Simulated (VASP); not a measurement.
# Cu (P6_3/mmc) in VASP: notebook

Runs on Cu. Level: PBE. Tasks: relaxation of shape and atoms at fixed volume.

Everything below comes from runs of VASP 6.6.1. Logs are shortened: lines on timing, memory, paths and dates and some standing lists are left out, and cuts for length are marked.

## Step 1: The cell of the first run

It takes space group P6_3/mmc (No. 194, hexagonal). Conventional cell: a = 2.458 Å, b = 2.458 Å, c = 4.026 Å, α = 90.00°, β = 90.00°, γ = 120.00°. Within 3.2 Å of Cu (site symmetry -6m2) lie 12 Cu at 2.46 Å.

This isn't the form of Cu at room conditions, which is fcc.

## Step 2: Relaxation of shape and atoms at fixed volume, PBE (10.53 Å³/atom)

File INCAR:

```
PREC = Accurate
ENCUT = 600
EDIFF = 1E-6
ISMEAR = 0
SIGMA = 0.1
LREAL = F
LASPH = T
NELM = 100
ALGO = Fast
ISIF = 4
LWAVE = F
LCHARG = F
GGA = PE
IBRION = 2
NSW = 50
EDIFFG = -0.01
```

File KPOINTS:

```
Automatic mesh
0
Gamma
  24 24 14
```

File POSCAR:

```
Cu
1.0
    2.4579744037      0.0000000000      0.0000000000
   -1.2289872018      2.1286682755      0.0000000000
    0.0000000000      0.0000000000      4.0260088020
Cu
2
Direct
    0.6666666667      0.3333333333      0.7500000000
    0.3333333333      0.6666666667      0.2500000000
```

Potentials or basis: VASP PAW PBE potentials, release 64 (Cu).

Command:

```bash
cat potpaw_PBE.64/Cu/POTCAR > POTCAR
mpirun -np 1 vasp_std > vasp.out
```

OUTCAR:

```text
PREC = Accurate
   ENCUT = 600
   EDIFF = 1E-6
   ISMEAR = 0
   LREAL = F
   LASPH = T
   NELM = 100
   ISIF = 4
   GGA = PE
   IBRION = 2
   NSW = 50
   EDIFFG = -0.01

 ion  position               nearest neighbor table
   1  0.667  0.333  0.750-   2 2.46   2 2.46   2 2.46   2 2.46   2 2.46   2 2.46
   2  0.333  0.667  0.250-   1 2.46   1 2.46   1 2.46   1 2.46   1 2.46   1 2.46

  LATTYP: Found a hexagonal cell.
 ALAT       =     2.4579744037
 C/A-ratio  =     1.6379376433

  Lattice vectors:

 A1 = (   2.4579744037,   0.0000000000,   0.0000000000)
 A2 = (  -1.2289872018,   2.1286682755,   0.0000000000)
 A3 = (   0.0000000000,   0.0000000000,   4.0260088020)

Analysis of symmetry for initial positions (statically):
=====================================================================
 Subroutine PRICEL returns:
 Original cell was already a primitive cell.

 Routine SETGRP: Setting up the symmetry group for a
 hexagonal supercell.

 Subroutine GETGRP returns: Found 24 space group operations
 (whereof 12 operations were pure point group operations)
 out of a pool of 24 trial point group operations.

The static configuration has the point symmetry D_3d.
 The point group associated with its full space group is D_6h.

Analysis of symmetry for dynamics (positions and initial velocities):
=====================================================================
 Subroutine PRICEL returns:
 Original cell was already a primitive cell.

 Routine SETGRP: Setting up the symmetry group for a
 hexagonal supercell.

 Subroutine GETGRP returns: Found 24 space group operations
 (whereof 12 operations were pure point group operations)
 out of a pool of 24 trial point group operations.

The dynamic configuration has the point symmetry D_3d.
 The point group associated with its full space group is D_6h.

 Subroutine INISYM returns: Found 24 space group operations
 (whereof 12 operations are pure point group operations),
 and found     1 'primitive' translations

----------------------------------------------------------------------------------------

                                     Primitive cell

  volume of cell :      21.0649

  direct lattice vectors                    reciprocal lattice vectors
     2.457974404  0.000000000  0.000000000     0.406839062  0.234888642  0.000000000
    -1.228987202  2.128668275  0.000000000     0.000000000  0.469777284  0.000000000
     0.000000000  0.000000000  4.026008802     0.000000000  0.000000000  0.248384951

  length of vectors
     2.457974404  2.457974404  4.026008802     0.469777284  0.469777284  0.248384951

  position of ions in fractional coordinates (direct lattice)
     0.666666667  0.333333333  0.750000000
     0.333333333  0.666666667  0.250000000

  ion indices of the primitive-cell ions
   primitive index   ion index
                 1           1
                 2           2

----------------------------------------------------------------------------------------

 KPOINTS: Automatic mesh

Automatic generation of k-mesh.
 Grid dimensions read from file:
 generate k-points for:   24   24   14

 Generating k-lattice:

  Cartesian coordinates                     Fractional coordinates (reciprocal lattice)
     0.016951628  0.009787027  0.000000000     0.041666667 -0.000000000  0.000000000
     0.000000000  0.019574053  0.000000000     0.000000000  0.041666667  0.000000000
     0.000000000  0.000000000  0.017741782     0.000000000  0.000000000  0.071428571

  Length of vectors
     0.019574053  0.019574053  0.017741782

  Shift w.r.t. Gamma in fractional coordinates (k-lattice)
     0.000000000  0.000000000  0.000000000

 Subroutine IBZKPT returns following result:
 ===========================================

 Found    488 irreducible k-points:

 Following reciprocal coordinates:
            Coordinates               Weight
  0.000000  0.000000  0.000000      1.000000
  0.041667 -0.000000  0.000000      6.000000
  0.083333 -0.000000  0.000000      6.000000
  0.125000  0.000000  0.000000      6.000000
  0.166667 -0.000000  0.000000      6.000000
  0.208333  0.000000  0.000000      6.000000
[... 16 lines left out ...]
  0.416667  0.041667  0.000000     12.000000
  0.458333  0.041667  0.000000     12.000000
 [... further k-points ...]
   k-points           NKPTS =    488   k-points in BZ     NKDIM =    488   number of bands    NBANDS=     15
   number of dos      NEDOS =    301   number of ions     NIONS =      2
   total plane-waves  NPLWV =  12800
   dimension x,y,z NGX =    20 NGY =   20 NGZ =   32
   dimension x,y,z NGXF=    40 NGYF=   40 NGZF=   64
   ions per type =               2
   NGX,Y,Z   is equivalent  to a cutoff of  13.53, 13.53, 13.21 a.u.
   NGXF,Y,Z  is equivalent  to a cutoff of  27.05, 27.05, 26.43 a.u.
 SYSTEM =  unknown system
   PREC   = accura    normal or accurate (medium, high low for compatibility)
   ISTART =      0    job   : 0-new  1-cont  2-samecut
   ICHARG =      2    charge: 1-file 2-atom 10-const
   ISPIN  =      1    spin polarized calculation?
   LNONCOLLINEAR =      F non collinear calculations
   LSORBIT =      F    spin-orbit coupling
   LASPH  =      T    aspherical Exc in radial PAW
   ENCUT  =  600.0 eV  44.10 Ry    6.64 a.u.   4.91  4.91  8.04*2*pi/ulx,y,z
   NELM   =    100;   NELMIN=  2; NELMDL= -5     # of ELM steps
   EDIFF  = 0.1E-05   stopping-criterion for ELM
   LREAL  =      F    real-space projection
   EDIFFG = -.1E-01   stopping-criterion for IOM
   NSW    =     50    number of steps for IOM
   IBRION =      2    ionic relax: 0-MD 1-quasi-New 2-CG
   NFREE  =      1    steps in history (QN), initial steepest desc. (CG)
   ISIF   =      4    stress and relaxation
   ISYM   =      2    0-nonsym 1-usesym 2-fastsym
   POTIM  = 0.5000    time-step for ionic-motion
   TEBEG  =    0.0;   TEEND  =   0.0 temperature during run
   PSTRESS=    0.0 pullay stress
   NELECT =      22.0000    total number of electrons
   NUPDOWN=      -1.0000    fix difference up-down
   EMIN   =  10.00;   EMAX   =-10.00  energy-range for DOS
   EFERMI =   0.00;   METHOD = LEGACY
   ISMEAR =     0;   SIGMA  =   0.10  broadening in eV -4-tet -1-fermi 0-gaus
   EFERMI_NEDOS =   21; number of points for ismear=-14 and -15
   IALGO  =     68    algorithm
   IMIX   =      4    mixing-type and parameters
     AMIX     =   0.40;   BMIX     =  1.00
     AMIX_MAG =   1.60;   BMIX_MAG =  1.00
  volume/ion in A,a.u.               =      10.53        71.08
  Fermi-wavevector in a.u.,A,eV,Ry     =   1.660972  3.138782 37.536144  2.758829
  Thomas-Fermi vector in A             =   2.748116
   LORBIT       =      0    0 simple, 1 ext, 2 COOP (PROOUT), +10 PAW based schemes
   GGA     = PE    functional components
   LHFCALC =     F    Hartree Fock is set to
   AEXX    =    0.0000 exact exchange contribution
   IVDW    =     0    specifies the selected vdW correction
   LEPSILON=     F    determine dielectric tensor
   LRPA    =     F    only Hartree local field effects (RPA)
 conjugate gradient relaxation of ions
 non-spin polarized calculation
 RMM-DIIS sequential band-by-band and
 Gauss-broadening in eV      SIGMA  =   0.10
  energy-cutoff  :      600.00
  volume of cell :       21.06
 maximum number of plane-waves:       729
 NGX is ok and might be reduce to    20

 number of electron      22.0000005 magnetization

 Free energy of the ion-electron system (eV)
  ---------------------------------------------------
  ext. energy  EPLUGINS =         0.00000000
  ---------------------------------------------------
  free energy    TOTEN  =        -7.23530973 eV

  energy without entropy =       -7.23247809  energy(sigma->0) =       -7.23389391

 E-fermi :   9.0829     XC(G=0): -13.4048

 val. band max:        9.0810156510   @ k =   0.1250   0.0417   0.1429
 cond. band min:       9.0937621628   @ k =   0.5000   0.0000   0.0000
 fundamental gap:      0.0127465118
 Fermi energy:         9.0829058134

 k-point     1 :       0.0000    0.0000    0.0000
  band No.  band energies     occupation
      1      -1.1655      2.00000
      2       3.3183      2.00000
      3       5.6697      2.00000
      4       5.7507      2.00000
      5       5.7507      2.00000
      6       5.9981      2.00000
      7       5.9981      2.00000
      8       6.3483      2.00000
      9       6.3483      2.00000
     10       7.2247      2.00000
     11       7.2247      2.00000
     12       7.7151      2.00000
     13      13.4200      0.00000
     14      31.7412      0.00000
     15      32.9235      0.00000

 k-point     2 :       0.0417   -0.0000    0.0000
  band No.  band energies     occupation
      1      -1.1042      2.00000
      2       3.3553      2.00000
      3       5.6219      2.00000
      4       5.7751      2.00000
      5       5.7920      2.00000
      6       5.9851      2.00000
      7       6.0197      2.00000
      8       6.3229      2.00000
      9       6.3332      2.00000
     10       6.8803      2.00000
     11       7.2308      2.00000
     12       8.1305      2.00000
     13      13.4337      0.00000
     14      31.1910      0.00000
     15      31.9849      0.00000
[... 365 lines left out ...]
      3       4.1726      2.00000
      4       5.4798      2.00000
      5       5.6717      2.00000
      6       5.7883      2.00000
      7       6.0012      2.00000
      8       7.2850      2.00000
      9       7.3579      2.00000
     10       7.3774      2.00000
     11       8.3782      2.00000
     12      12.1487      0.00000
     13      16.5545      0.00000
     14      17.3411      0.00000
     15      21.5616      0.00000

 k-point    24 :       0.4583    0.0417    0.0000
  band No.  band energies     occupation
      1       3.6424      2.00000
      2       3.8898      2.00000
      3       4.1333      2.00000
      4       5.5932      2.00000
      5       5.6587      2.00000
      6       5.7602      2.00000
      7       6.0327      2.00000
      8       7.3395      2.00000
      9       7.3794      2.00000
     10       7.4273      2.00000
     11       9.0240      1.59534
     12      11.1349      0.00000
     13      17.3261      0.00000
     14      17.8704      0.00000
     15      20.6510      0.00000

 [... further k-points ...]

------------------------ aborting loop because EDIFF is reached ----------------------------------------

  FORCE on cell =-STRESS in cart. coord.  units (eV):
  Direction    XX          YY          ZZ          XY          YZ          ZX
  --------------------------------------------------------------------------------------
  -------------------------------------------------------------------------------------
  Total        3.4315616      3.4315616      3.4119879      0.0000000      0.0000000     -0.0000000
  in kB      261.0010910    261.0010910    259.5123361      0.0000000      0.0000000     -0.0000000
  external PRESSURE =     260.5048394 kB  Pullay stress =       0.0000000 kB

 VOLUME and BASIS-vectors are now :
 -----------------------------------------------------------------------------
  energy-cutoff  :      600.00
  volume of cell :       21.06
      direct lattice vectors                 reciprocal lattice vectors
     2.457974404  0.000000000  0.000000000     0.406839062  0.234888642  0.000000000
    -1.228987202  2.128668275  0.000000000     0.000000000  0.469777284  0.000000000
     0.000000000  0.000000000  4.026008802     0.000000000  0.000000000  0.248384951

 POSITION                                       TOTAL-FORCE (eV/Angst)
 -----------------------------------------------------------------------------------
      1.22899      0.70956      3.01951        -0.000000      0.000000      0.000000
     -0.00000      1.41911      1.00650         0.000000     -0.000000      0.000000
 -----------------------------------------------------------------------------------
    total drift:                                0.000000     -0.000000      0.000000

  FREE ENERGIE OF THE ION-ELECTRON SYSTEM (eV)
  ---------------------------------------------------
  free  energy   TOTEN  =        -7.2353097331 eV

  energy  without entropy=       -7.2324780858  energy(sigma->0) =       -7.23389391

 reached required accuracy - stopping structural energy minimisation
```

Wall time 4.2 min (1 thread of Oxide Virtual Turin-like, shared host); peak memory 0.23 GiB.

Results:

```yaml
Free_energy: -7.2353 eV
Pressure_after_relaxing: 26.1 GPa
Band_gap_on_the_k_mesh: zero (bands 11 and 12 overlap by 6.49 eV)
```

Stress tensor (GPa, compression positive):
```
26.10  0.00  0.00
 0.00 26.10  0.00
 0.00  0.00 25.95
```

Final structure:
```cif
data_structure
_symmetry_space_group_name_H-M 'P 1'
_symmetry_Int_Tables_number 1
_cell_length_a 2.4580
_cell_length_b 2.4580
_cell_length_c 4.0260
_cell_angle_alpha 90.000
_cell_angle_beta 90.000
_cell_angle_gamma 120.000
_cell_volume 21.06
loop_
_atom_site_label
_atom_site_type_symbol
_atom_site_fract_x
_atom_site_fract_y
_atom_site_fract_z
_atom_site_occupancy
Cu1 Cu 0.66667 0.33333 0.75000 1
Cu2 Cu 0.33333 0.66667 0.25000 1
```

## Step 3: Relaxation of shape and atoms at fixed volume, PBE (10.89 Å³/atom)

This run uses another cell than the first one, of 10.89 Å³/atom.

File INCAR:

```
SYSTEM = Cu
PREC = Accurate
ENCUT = 600
EDIFF = 1E-7
ISMEAR = 0
SIGMA = 0.1
LREAL = .FALSE.
LASPH = .TRUE.
NELM = 100
ALGO = Fast
ISIF = 4
LWAVE = .FALSE.
LCHARG = .FALSE.
GGA = PE
IBRION = 2
NSW = 50
EDIFFG = -0.01
```

File KPOINTS:

```
regular mesh
0
G
  24 24 14
  0 0 0
```

File POSCAR:

```
Cu
1.0
    2.4855944055      0.0000000000      0.0000000000
   -1.2427972027      2.1525878986      0.0000000000
    0.0000000000      0.0000000000      4.0712486425
Cu
2
Direct
    0.6666666667      0.3333333333      0.7500000000
    0.3333333333      0.6666666667      0.2500000000
```

Potentials or basis: VASP PAW PBE potentials, release 64 (Cu).

Command:

```bash
cat potpaw_PBE.64/Cu/POTCAR > POTCAR
mpirun -np 1 vasp_std > vasp.out
```

It took 5.4 min on 1 thread of Oxide Virtual Turin-like, shared host; peak memory 0.25 GiB.

The run converged. Its results:

```
Free energy             : -7.3305 eV
Pressure after relaxing : 17.6 GPa
Band gap on the k mesh  : zero (bands 11 and 12 overlap by 6.34 eV)
```

Stress tensor (GPa, compression positive):
```
17.59  0.00  0.00
 0.00 17.59  0.00
 0.00  0.00 17.49
```

Final structure:
```cif
data_structure
_symmetry_space_group_name_H-M 'P 1'
_symmetry_Int_Tables_number 1
_cell_length_a 2.4856
_cell_length_b 2.4856
_cell_length_c 4.0712
_cell_angle_alpha 90.000
_cell_angle_beta 90.000
_cell_angle_gamma 120.000
_cell_volume 21.78
loop_
_atom_site_label
_atom_site_type_symbol
_atom_site_fract_x
_atom_site_fract_y
_atom_site_fract_z
_atom_site_occupancy
Cu1 Cu 0.66667 0.33333 0.75000 1
Cu2 Cu 0.33333 0.66667 0.25000 1
```

Levels at points of the mesh, in eV from the Fermi level:
```
           k point  band 9  band 10  band 11  band 12  band 13  band 14
(0.00, 0.00, 0.00)   -2.65    -1.81    -1.81    -1.26     4.15    22.66
(0.50, 0.00, 0.00)   -1.66    -1.59     0.01     1.75     8.15     8.61
(0.00, 0.00, 0.50)   -2.06    -2.06    -2.06    -2.06    13.08    13.08
(0.50, 0.00, 0.50)   -1.63    -1.63     0.42     0.42     5.32     5.32
```
